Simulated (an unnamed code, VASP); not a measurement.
One calculation of K, two programs

The input INCAR:

```
  ALGO = Fast
  EDIFF = 1E-6
  ENCUT = 520
  GGA = PE
  ISIF = 2
  ISMEAR = 0
  LASPH = T
  LCHARG = F
  LREAL = F
  LWAVE = F
  NBANDS = 16
  NELM = 80
  PREC = Accurate
  SIGMA = 0.1
```

Contents of KPOINTS:

```
k-points
0
Gamma
  14 14 14
```

POSCAR

```
K
1.0
   -2.3305486938      2.3305486938      8.0092592469
    2.3305486938     -2.3305486938      8.0092592469
    2.3305486938      2.3305486938     -8.0092592469
K
2
Direct
    0.2500000000      0.7500000000      0.5000000000
    0.5000000000      0.5000000000      0.0000000000
```

Input for the unnamed code:

```yaml
crystal:
  lattice:
    - [-2.3305486938, 2.3305486938, 8.0092592469]
    - [2.3305486938, -2.3305486938, 8.0092592469]
    - [2.3305486938, 2.3305486938, -8.0092592469]
  atoms:
    - { symbol: K, position: [0.25, 0.75, 0.5] }
    - { symbol: K, position: [0.5, 0.5, 0.0] }
basis:
  ecutwfc: 420
kpoints:
  mp_grid: { grid: [14, 14, 14] }
hamiltonian:
  xc: pbe
scf:
  occupations: { method: gaussian, width: 0.1 }
output:
  forces: true
  stress: true
  eigenvalues: true
```

Alike in both runs: task single point; functional PBE; k mesh 14 × 14 × 14; occupations gaussian, width 0.1 eV; no spin polarisation.

|  | VASP | unnamed code |
| --- | --- | --- |
| version | VASP 6.6.1 | unnamed code |
| potentials or method | VASP PAW PBE potentials, release 64 (K_sv) | scalar-relativistic, plane waves, PAW |
| plane-wave cutoff (eV) | 520 | 420 |
| valence electrons in the cell | 18 | 18 |

```csv
,VASP,unnamed code,unnamed code less VASP
gap on the k mesh at the Fermi level (eV),none,none,-
pressure (GPa),-0.3,-0.3,0.00
"traceless stress, the component that is largest in VASP (GPa)",0.15,0.15,0.000
```

A gap of «none» marks a metal or a gap that the smearing closes. With one functional, cell and mesh, what is left measures potentials, basis and numerics.
